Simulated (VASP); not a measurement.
# Ti8O17 (a cell with a defect) in VASP: notebook, part 2 of 2

VASP 6.6.1. The steps go on from the part before.

## 4. Single point, PBE

File INCAR:

```
PREC = Accurate
ENCUT = 520
EDIFF = 1E-6
ISMEAR = -1
SIGMA = 0.01
LREAL = F
LASPH = T
NELM = 120
ALGO = Normal
ISIF = 2
LWAVE = F
LCHARG = T
GGA = PE
LELF = T
LVHAR = T
NBANDS = 117
NELECT = 200.0
GGA_COMPAT = F
```

File KPOINTS:

```
regular mesh
0
Gamma
  1 1 1
```

File POSCAR:

```
Ti8O17
1.0
    0.0000000000     -7.5970067500      0.0000000000
    7.5970067500      0.0000000000      0.0000000000
   -1.8992516900      1.8992516900      4.8515712600
Ti O
8 17
Direct
   -0.0067312812     -0.0142657330     -0.0195271273
    0.3752596965      0.1257474668      0.5052750377
    0.0376294986      0.5081276126     -0.0020990488
    0.3727982417      0.6350662698      0.5163163151
    0.5057667137      0.0084752446      0.0111503226
    0.8817889607      0.1237924839      0.5018931731
    0.4510000115      0.4944214562     -0.0093379559
    0.8540245657      0.6008384891      0.4436324860
    0.5262264820      0.2240014554      0.9309078480
    0.0974968396      0.0862637723      0.3986739616
    0.2722756603      0.0336906565      0.0952205002
    0.4012298584      0.3865614440      0.5808279104
    0.4956978284      0.7229302682      0.9112275719
    0.1125304310      0.5582596516      0.3985126172
    0.2951536410      0.6650544597      0.1694470013
    0.3662202653      0.9078760588      0.6262377504
    0.9427628991      0.2011676436      0.8977061250
    0.5979899925      0.0770913350      0.4165408032
    0.7749937399     -0.0029975881      0.0926692877
    0.8809459641      0.3824169544      0.5668444566
    0.9799000090      0.7131187055      0.8877070768
    0.5925910032      0.5710309433      0.3900721490
    0.7897475483      0.5238493503      0.0749612406
    0.8972874189      0.8751137985      0.5706780372
    0.2210391231      0.3554702678      0.8914769830
```

Potentials or basis: VASP PAW PBE potentials, release 64 (Ti_sv, O).

The run is started by

```
> cat potpaw_PBE.64/Ti_sv/POTCAR potpaw_PBE.64/O/POTCAR > POTCAR
> mpirun -np 1 vasp_gam > vasp.out
```

OUTCAR:

```text
PREC = Accurate
   ENCUT = 520
   EDIFF = 1E-6
   ISMEAR = -1
   LREAL = F
   LASPH = T
   NELM = 120
   ISIF = 2
   GGA = PE
   NELECT = 200.0

 ion  position               nearest neighbor table
   1  0.993  0.986  0.980-  17 1.85  21 1.95  19 1.95  11 1.99  24 1.99  10 2.03
   2  0.375  0.126  0.505-  12 1.87  18 1.92  10 1.98  11 1.99  16 2.00   9 2.09
   3  0.038  0.508  0.998-  21 1.86  25 1.93  14 1.99  15 2.03  23 2.06  20 2.13  17 2.26
   4  0.373  0.635  0.516-  14 1.88  15 1.90  13 1.93  16 1.96  22 2.02  12 2.04
   5  0.506  0.008  0.011-   9 1.86  16 1.90  19 1.95  11 1.98  18 1.98  13 2.04
   6  0.882  0.124  0.502-  20 1.87  10 1.90  17 1.95  19 1.99  18 2.05  24 2.05
   7  0.451  0.494  0.991-  25 1.85  22 1.97  13 1.99  15 2.00  12 2.03   9 2.08
   8  0.854  0.601  0.444-  23 1.80  22 1.91  24 1.94  20 1.99  14 2.07  21 2.16
   9  0.526  0.224  0.931-   5 1.86   7 2.08   2 2.09
  10  0.097  0.086  0.399-   6 1.90   2 1.98   1 2.03
  11  0.272  0.034  0.095-   5 1.98   1 1.99   2 1.99
  12  0.401  0.387  0.581-   2 1.87   7 2.03   4 2.04
  13  0.496  0.723  0.911-   4 1.93   7 1.99   5 2.04
  14  0.113  0.558  0.399-   4 1.88   3 1.99   8 2.07
  15  0.295  0.665  0.169-   4 1.90   7 2.00   3 2.03
  16  0.366  0.908  0.626-   5 1.90   4 1.96   2 2.00
  17  0.943  0.201  0.898-   1 1.85   6 1.95   3 2.26
  18  0.598  0.077  0.417-   2 1.92   5 1.98   6 2.05
  19  0.775  0.997  0.093-   5 1.95   1 1.95   6 1.99
  20  0.881  0.382  0.567-   6 1.87   8 1.99   3 2.13
  21  0.980  0.713  0.888-   3 1.86   1 1.95   8 2.16
  22  0.593  0.571  0.390-   8 1.91   7 1.97   4 2.02
  23  0.790  0.524  0.075-   8 1.80   3 2.06
  24  0.897  0.875  0.571-   8 1.94   1 1.99   6 2.05
  25  0.221  0.355  0.891-   7 1.85   3 1.93

  LATTYP: Found a base centered monoclinic cell.
 ALAT       =    10.7437899793
 B/A-ratio  =     1.0000000000
 C/A-ratio  =     0.5161543360
 COS(beta)  =    -0.4843512549

  Lattice vectors:

 A1 = (   0.0000000000,  -7.5970067500,   0.0000000000)
 A2 = (   7.5970067500,   0.0000000000,   0.0000000000)
 A3 = (  -1.8992516900,   1.8992516900,   4.8515712600)
[... 173 lines left out ...]
   LORBIT       =      0    0 simple, 1 ext, 2 COOP (PROOUT), +10 PAW based schemes
   GGA     = PE    functional components
   LHFCALC =     F    Hartree Fock is set to
   AEXX    =    0.0000 exact exchange contribution
   IVDW    =     0    specifies the selected vdW correction
   LEPSILON=     F    determine dielectric tensor
   LRPA    =     F    only Hartree local field effects (RPA)
 non-spin polarized calculation
  energy-cutoff  :      520.00
  volume of cell :      280.01
 maximum number of plane-waves:      3769
 NGX is ok and might be reduce to    60

 number of electron     200.0000000 magnetization

 Free energy of the ion-electron system (eV)
  ---------------------------------------------------
  ext. energy  EPLUGINS =         0.00000000
  ---------------------------------------------------
  free energy    TOTEN  =      -209.24316318 eV

  energy without entropy =     -209.24316318  energy(sigma->0) =     -209.24316318

 E-fermi :   4.1566     XC(G=0): -10.9087

 val. band max:        3.8179951967   @ k =   0.0000   0.0000   0.0000
 cond. band min:       6.0881102443   @ k =   0.0000   0.0000   0.0000
 fundamental gap:      2.2701150476
 Fermi energy:         4.1565775203

 k-point     1 :       0.0000    0.0000    0.0000
  band No.  band energies     occupation
      1     -52.9753      2.00000
      2     -52.8568      2.00000
      3     -52.7999      2.00000
      4     -52.6712      2.00000
      5     -52.6638      2.00000
      6     -52.6466      2.00000
[... 104 lines left out ...]
    111       7.2606      0.00000
    112       7.3604      0.00000
 [bands above 112 left out]

------------------------ aborting loop because EDIFF is reached ----------------------------------------

  FORCE on cell =-STRESS in cart. coord.  units (eV):
  Direction    XX          YY          ZZ          XY          YZ          ZX
  --------------------------------------------------------------------------------------
  -------------------------------------------------------------------------------------
  Total       17.7750944     15.7718028     35.4490942      1.2738237     -2.7099021     -0.3249666
  in kB      101.7079871     90.2452769    202.8375173      7.2887401    -15.5058918     -1.8594388
  external PRESSURE =     131.5969271 kB  Pullay stress =       0.0000000 kB

 VOLUME and BASIS-vectors are now :
 -----------------------------------------------------------------------------
  energy-cutoff  :      520.00
  volume of cell :      280.01
      direct lattice vectors                 reciprocal lattice vectors
     0.000000000 -7.597006750  0.000000000     0.000000000 -0.131630790  0.051529698
     7.597006750  0.000000000  0.000000000     0.131630790  0.000000000  0.051529698
    -1.899251690  1.899251690  4.851571260     0.000000000  0.000000000  0.206118790

 POSITION                                       TOTAL-FORCE (eV/Angst)
 -----------------------------------------------------------------------------------
      5.62647     -5.68370      4.75683        -0.025218     -0.025754     -0.007300
     -0.00434     -1.89121      2.45138        -0.016302      0.026857      0.014913
      1.96498      1.60939      4.84139        -0.051204      0.069021     -0.012931
      3.84399     -1.85154      2.50495        -0.031407     -0.028740      0.022071
      0.04321     -3.82114      0.05410        -0.042511      0.005722      0.025450
     -0.01277     -5.74574      2.43497        -0.023288      0.015377      0.013645
[... 17 lines left out ...]
      5.56438     -5.73284      2.76869         0.026615      0.001996     -0.008380
      1.00737      0.01390      4.32506        -0.072367      0.012431     -0.042251
 -----------------------------------------------------------------------------------
    total drift:                                0.000684     -0.001325      0.001401

  FREE ENERGIE OF THE ION-ELECTRON SYSTEM (eV)
  ---------------------------------------------------
  free  energy   TOTEN  =      -209.2431631823 eV

  energy  without entropy=     -209.2431631823  energy(sigma->0) =     -209.24316318
```

Run time: 2.1 min. Hardware: 1 thread of Intel Xeon 8481C, shared host; peak memory 0.37 GiB.

Results:

- Free energy: -209.2432 eV
- Largest force: 0.101 eV/Å

Forces on the atoms (eV/Å):
```
Ti  -0.025 -0.026 -0.007
Ti  -0.016  0.027  0.015
Ti  -0.051  0.069 -0.013
Ti  -0.031 -0.029  0.022
Ti  -0.043  0.006  0.025
Ti  -0.023  0.015  0.014
Ti   0.019 -0.099  0.008
Ti  -0.008 -0.018  0.064
O    0.053 -0.010  0.006
O   -0.004 -0.023  0.012
O    0.001  0.005 -0.020
O    0.023  0.001 -0.014
O    0.002 -0.013  0.048
O   -0.012  0.044  0.017
O    0.060 -0.015 -0.034
O    0.015  0.016 -0.035
O    0.050  0.014  0.026
O   -0.007 -0.025  0.010
O   -0.005  0.012 -0.017
O    0.012  0.000  0.002
O    0.036  0.003 -0.007
O   -0.007  0.021  0.015
O    0.009  0.011 -0.087
O    0.027  0.002 -0.008
O   -0.072  0.012 -0.042
```

Levels at points of the mesh, in eV from the Fermi level:
```tsv
k point	band 96	band 97	band 98	band 99	band 100	band 101	band 102	band 103	band 104	band 105
(0.00, 0.00, 0.00)	-0.89	-0.78	-0.70	-0.63	-0.34	1.93	2.31	2.44	2.52	2.67
```

Caveat: the k points lie up to 1.28 Å⁻¹ apart, too coarse for converged energies, forces and pressures; the cell carries a net charge on a neutralising background, which shifts energy and pressure; the cell is charged against a uniform background, so pressure and absolute levels hang on convention.
